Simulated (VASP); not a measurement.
Crystal: NbVTe3.

```
CELL_PARAMETERS angstrom
5.04170 0.00000 0.00000
0.00000 5.04170 0.00000
0.00000 0.00000 5.04170
ATOMIC_POSITIONS crystal
Nb 0.50000 0.50000 0.50000
V 0.00000 0.00000 0.00000
Te 0.50000 0.50000 0.00000
Te 0.00000 0.50000 0.50000
Te 0.50000 0.00000 0.50000
```

The cell was generated, and may not be a known phase.

```yaml
Program: VASP 6.6.1
Task: relaxation of cell and atoms
Functional: PBE
Potentials_or_basis: VASP PAW PBE potentials, release 64 (Nb_sv, V_sv, Te)
Cutoff: 600 eV
k_mesh: 4 × 4 × 4
Occupations: gaussian, width 0.1 eV
Spin: collinear spin, ferromagnetic start
Starting_moments: "[0.0, 2.0, 0.0, 0.0, 0.0] μB"
```

At the start: pressure 17.3 GPa; volume 25.63 Å³/atom.

**Question.** Where does the relaxation end?

**Answer.** Over 5 steps the energy falls by 549.3 meV/atom and the volume is 31.53 Å³/atom (+23.0 %); space group Pm-3m (No. 221, to 0.1 Å) before and after; moment 4.00 μB per cell.

Step by step:
```tsv
step	energy change (eV)	largest force (eV/Å)	pressure (GPa)	volume (Å³)
1	0.0000	0.0000	17.28	128.15
2	-2.1022	0.0000	-6.14	186.57
3	-2.5732	0.0000	-3.62	171.16
4	-2.7236	0.0000	-1.04	161.04
5	-2.7467	0.0000	0.02	157.65
```

Final structure:
```
Nb V Te
1.0
     5.40210    0.00000    0.00000
     0.00000    5.40210    0.00000
     0.00000    0.00000    5.40210
Nb V Te
1 1 3
Direct
  0.50000 0.50000 0.50000
  0.00000 0.00000 0.00000
  0.50000 0.50000 0.00000
  0.00000 0.50000 0.50000
  0.50000 0.00000 0.50000
```

Caveat: the volume moved by over 15 % at a fixed basis, so the end points are rough; the highest band is partly filled, so the run has too few bands.

Run time: the PBE cell relaxation behind this (5 atoms in its input) needed 9.2 min of wall time on one MPI rank of AMD EPYC 9R45 (Zen 5). Command: `mpirun -np 1 vasp_std > vasp.out`. The host was shared with other jobs, which can slow a run.
